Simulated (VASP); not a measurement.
A run of VASP 6.6.1 is set up as follows.

The input POSCAR:

```
CoC
1.0
    0.0000000000      2.0017332873      2.0017332873
    2.0017332873      0.0000000000      2.0017332873
    2.0017332873      2.0017332873      0.0000000000
Co C
1 1
Direct
    0.0000000000      0.0000000000      0.0000000000
    0.5000000000      0.5000000000      0.5000000000
```

The input INCAR.step1:

```
PREC = Accurate ; ENCUT = 520
EDIFF = 1E-7 ; ISMEAR = -1
SIGMA = 0.05 ; LREAL = False
LASPH = True ; NELM = 150
ALGO = Normal ; ISIF = 2
LWAVE = False ; LCHARG = True
ISPIN = 2 ; MAGMOM = 1.7 0
LMAXMIX = 4 ; GGA = PE
NBANDS = 18
```

File KPOINTS.step1:

```
regular mesh
0
Gamma
  17 17 17
```

The input INCAR.step2:

```
PREC = Accurate ; ENCUT = 520
EDIFF = 1E-7 ; ISMEAR = -5
SIGMA = 0.05 ; LREAL = False
LASPH = True ; NELM = 150
ALGO = Normal ; ISIF = 2
LWAVE = False ; LCHARG = False
ISPIN = 2 ; MAGMOM = 1.7 0
LORBIT = 11 ; LMAXMIX = 4
GGA = PE ; NBANDS = 18
NEDOS = 2001 ; ICHARG = 11
```

File KPOINTS.step2:

```
regular mesh
0
Gamma
  26 26 26
```

Potentials or basis: VASP PAW PBE potentials, release 64 (Co, C).

The run is started by

```sh
$ cat potpaw_PBE.64/Co/POTCAR potpaw_PBE.64/C/POTCAR > POTCAR
$ cp INCAR.step1 INCAR
$ cp KPOINTS.step1 KPOINTS
$ mpirun -np 1 vasp_std > vasp.out
$ cp INCAR.step2 INCAR
$ cp KPOINTS.step2 KPOINTS
$ mpirun -np 1 vasp_std > vasp.out
```

What does it give for the net moment?

0.18 μB per cell.

What does it give for the site moments?

Co +0.16; C +0.01 μB.

Time and hardware: the VASP run behind this (2 atoms in its input) took 2.4 min of wall time on one MPI rank of Intel Xeon 6975P-C (Granite Rapids). The host was shared, so the time is rough.
